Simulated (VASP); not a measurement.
Write the native input for VASP 6.6.1 that does the following.

```yaml
Task: single point
Functional: LDA
Potentials_or_basis: VASP PAW LDA potentials, release 64 (Zn)
Cutoff: 500 eV
k_mesh: 13 × 13 × 13
Occupations: fermi-dirac, width 0.1 eV
Spin: no spin polarisation
Dipole_correction: no
Further_INCAR_settings: ALGO = Normal; EDIFF = 1e-06; NBANDS = 19
```

The structure of Zn lies in POSCAR:

```
Zn
1.0
    0.0000000000      2.7757537852      2.7757537852
    2.7757537852      0.0000000000      2.7757537852
    2.7757537852      2.7757537852      0.0000000000
Zn
2
Direct
   -0.1250000000     -0.1250000000     -0.1250000000
    0.1250000000      0.1250000000      0.1250000000
```

This isn't the form of Zn at room conditions, which is hcp.

These files were run (other wordings do the same):

INCAR

```
ALGO = Normal
EDIFF = 1E-6
ENCUT = 500
GGA_COMPAT = False
ISIF = 2
ISMEAR = -1
LASPH = True
LCHARG = False
LREAL = False
LWAVE = False
NBANDS = 19
NELM = 120
PREC = Accurate
SIGMA = 0.1
```

KPOINTS

```
k-points
0
Gamma
  13 13 13
```

Potentials or basis: VASP PAW LDA potentials, release 64 (Zn).

Run with:

```console
$ cat potpaw_LDA.64/Zn/POTCAR > POTCAR
$ mpirun -np 1 vasp_std > vasp.out
```

It gave:

* Pressure: 0.4 GPa
* Band gap on the k mesh: zero (bands 12 and 13 overlap by 6.69 eV)

It took 65 s on 1 thread of Intel Xeon 8481C, on a shared host, peak memory 0.17 GiB.
